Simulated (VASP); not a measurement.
A run of VASP 6.6.1 is set up as follows.

The input INCAR:

```
SYSTEM = ZnSe
  PREC = Accurate
  ENCUT = 500
  EDIFF = 1E-6
  ISMEAR = 0
  SIGMA = 0.01
  LREAL = .FALSE.
  LASPH = .TRUE.
  NELM = 120
  ALGO = Normal
  ISIF = 2
  LWAVE = .FALSE.
  LCHARG = .FALSE.
  GGA = PS
  NBANDS = 16
  GGA_COMPAT = .FALSE.
```

File KPOINTS:

```
regular mesh
0
G
  4 4 4
  0 0 0
```

The input POSCAR:

```
ZnSe
1.0
   -0.0243380764      2.8205311112      2.8448691876
    2.8205311112     -0.0243380764      2.8448691876
    2.7961930348      2.7961930348      0.0000000000
Zn Se
1 1
Direct
   -0.0014418198     -0.0014418198      0.0014418198
    0.2514418198      0.2514418198      0.2485581802
```

Potentials or basis: VASP PAW PBE potentials, release 64 (Zn, Se).

Launch:

```console
$ cat potpaw_PBE.64/Zn/POTCAR potpaw_PBE.64/Se/POTCAR > POTCAR
$ mpirun -np 1 vasp_std > vasp.out
```

Question: Predict the pressure.

Answer: -0.2 GPa.

Question: Predict the band gap on the k mesh.

Answer: 1.11 eV, direct.

Stress tensor (GPa, compression positive):
```
-0.08  0.68  0.00
 0.68 -0.08  0.00
 0.00  0.00 -0.41
```

Caveat: the k points lie up to 0.48 Å⁻¹ apart; the PAW data sets were made with another functional, which shifts forces and pressure a little. A hybrid or GW would open this gap; PBEsol tends to underestimate it.

Time and hardware: the PBEsol single point behind this (2 atoms in its input) took 15 s (wall time) on one MPI rank of Intel Xeon 6975P-C. The host was shared with other jobs, which can slow a run.
